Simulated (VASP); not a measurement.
The system is Nb.

```
Nb
1.0
    -1.65020    1.65020    1.65020
     1.65020   -1.65020    1.65020
     1.65020    1.65020   -1.65020
Nb
1
Direct
  0.00000 0.00000 0.00000
```

```yaml
Program: VASP 6.6.1
Task: relaxation of cell and atoms
Functional: LDA
Potentials_or_basis: VASP PAW LDA potentials, release 64 (Nb_sv)
Cutoff: 500 eV
k_mesh: 13 × 13 × 13
Occupations: fermi-dirac, width 0.1 eV
Spin: no spin polarisation
```

At the start: pressure -8.8 GPa; volume 17.98 Å³/atom.

Task: How do energy, volume and symmetry change on relaxing?

Result: Over 4 steps the energy falls by 25.2 meV/atom and the volume is 17.09 Å³/atom (-4.9 %); space group Im-3m (No. 229, to 0.1 Å) before and after.

Step by step:
```
step  energy change (eV)  largest force (eV/Å)  pressure (GPa)  volume (Å³)
   1              0.0000                0.0000           -8.81        17.98
   2              0.0757                0.0000           22.28        15.52
   3             -0.0252                0.0000           -0.32        17.12
   4             -0.0252                0.0000           -0.02        17.09
```

Final structure:
```xyz
1
Lattice="-1.6228 1.6228 1.6228 1.6228 -1.6228 1.6228 1.6228 1.6228 -1.6228" Properties=species:S:1:pos:R:3 pbc="T T T"
Nb    1.6228    1.6228   -1.6228
```

Time and hardware: the LDA cell relaxation behind this took 27 s on one MPI rank of Intel Xeon 8481C. Launch command: `mpirun -np 1 vasp_std > vasp.out`. The host was shared, so the time is rough.
